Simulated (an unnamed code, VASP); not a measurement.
**Al: VASP beside the unnamed code**

```
CELL_PARAMETERS angstrom
2.88277 0.00000 0.00000
-1.44138 2.49655 0.00000
0.00000 0.00000 4.86685
ATOMIC_POSITIONS crystal
Al 0.66667 0.33333 0.75000
Al 0.33333 0.66667 0.25000
```

Change from the starting cell: strain +0.0250 x Voigt [1, 1, 0, 0, 0, 0], atoms carried along.

Alike in both runs: task single point; functional PBEsol; k mesh 18 × 18 × 10; occupations gaussian, width 0.15 eV; no spin polarisation.

|  | VASP | unnamed code |
| --- | --- | --- |
| version | VASP 6.6.1 | unnamed code |
| potentials or method | VASP PAW PBE potentials, release 64 (Al) | scalar-relativistic, plane waves, PAW |
| plane-wave cutoff (eV) | 520 | 420 |
| valence electrons in the cell | 6 | 6 |

|  | VASP | unnamed code | unnamed code less VASP |
| --- | --- | --- | --- |
| gap on the k mesh at the Fermi level (eV) | none | none | - |
| pressure (GPa) | -4.7 | -4.7 | -0.04 |
| traceless stress, the component that is largest in VASP (GPa) | -0.10 | -0.10 | +0.004 |

VASP's potentials were made for PBE, not for PBEsol. A gap of «none» marks a metal or a gap that the smearing closes. With one functional, cell and mesh, what is left measures potentials, basis and numerics.

Run times:

- unnamed code: 6.5 s of wall time on 1 thread of an Intel Xeon at 2.5 GHz (Skylake/Cascade Lake), started by `dft run input.yaml --threads 1 --pin off --max-ram 2560MiB --backend cpu --events-out ev --progress --plain --runs-dir out`.

Each time is that of a single run on a host shared with other jobs, which can slow it. A run may also have computed things that aren't shown. The unnamed code was a development build.
